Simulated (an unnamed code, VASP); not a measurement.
LaMn3: VASP beside the unnamed code

Contents of INCAR:

```
SYSTEM = LaMn3
PREC = Accurate
ENCUT = 520
EDIFF = 1E-6
ISMEAR = 0
SIGMA = 0.05
LREAL = .FALSE.
LASPH = .TRUE.
NELM = 150
ALGO = Fast
ISIF = 2
LWAVE = .FALSE.
LCHARG = .TRUE.
ISPIN = 2
MAGMOM = 0 0.5 0.5 0.5
LORBIT = 11
LMAXMIX = 6
GGA = PE
LELF = .TRUE.
LVHAR = .TRUE.
NBANDS = 37
```

KPOINTS

```
regular mesh
0
G
  8 8 8
  0 0 0
```

The input POSCAR:

```
LaMn3
1.0
    4.1647419280      0.0000000000      0.0000000000
    0.0000000000      4.1647419280      0.0000000000
    0.0000000000      0.0000000000      4.1647419280
La Mn
1 3
Direct
    0.0000000000      0.0000000000      0.0000000000
    0.0000000000      0.5000000000      0.5000000000
    0.5000000000      0.5000000000      0.0000000000
    0.5000000000      0.0000000000      0.5000000000
```

Input for the unnamed code:

```yaml
crystal:
  lattice:
    - [4.164741928, 0.0, 0.0]
    - [0.0, 4.164741928, 0.0]
    - [0.0, 0.0, 4.164741928]
  atoms:
    - { symbol: La, position: [0.0, 0.0, 0.0] }
    - { symbol: Mn, position: [0.0, 0.5, 0.5], spin: 0.5 }
    - { symbol: Mn, position: [0.5, 0.5, 0.0], spin: 0.5 }
    - { symbol: Mn, position: [0.5, 0.0, 0.5], spin: 0.5 }
basis:
  ecutwfc: 420
  ecutrho_ratio: 4
kpoints:
  mp_grid: { grid: [8, 8, 8] }
hamiltonian:
  xc: pbe
scf:
  occupations: { method: gaussian, width: 0.05 }
output:
  forces: true
  stress: true
  eigenvalues: true
  populations: true
magnetization:
  spin_polarized: true
```

Alike in both runs: task single point; functional PBE; k mesh 8 × 8 × 8; occupations gaussian, width 0.05 eV; collinear spin.

|  | VASP | unnamed code |
| --- | --- | --- |
| version | VASP 6.6.1 | unnamed code |
| potentials or method | VASP PAW PBE potentials, release 64 (La, Mn_pv) | scalar-relativistic, plane waves, PAW |
| plane-wave cutoff (eV) | 520 | 420 |
| valence electrons in the cell | 50 | 56 |

|  | VASP | unnamed code | unnamed code less VASP |
| --- | --- | --- | --- |
| gap on the k mesh at the Fermi level (eV) | none | none | - |
| pressure (GPa) | -10.3 | 0.0 | +10.38 |
| net moment per atom (μB) | 0.06 | 2.37 | +2.305 |
| size of the moment on the site where the two differ most (μB) | 0.04 | 3.24 | +3.198 |

The net moments are unlike, so the other rows may belong to different states. Site moments also hang on the region over which each program counts them. A gap of «none» marks a metal or a gap that the smearing closes. VASP's potentials hold 50 valence electrons a cell and the unnamed code's 56, so a difference there can come from the potentials and not from the codes.

Neither program's run includes spin-orbit coupling.

Cost of the runs:

- unnamed code: 11 s of wall time on 2 threads of an Arm Neoverse V1, started by `dft run input.yaml --threads 2 --pin off --max-ram 2662MiB --backend cpu --events-out ev --progress --plain --runs-dir out`.

Each run was timed once on a shared host, so it is rough. A run may also have computed things that aren't shown. The unnamed code was a development build.
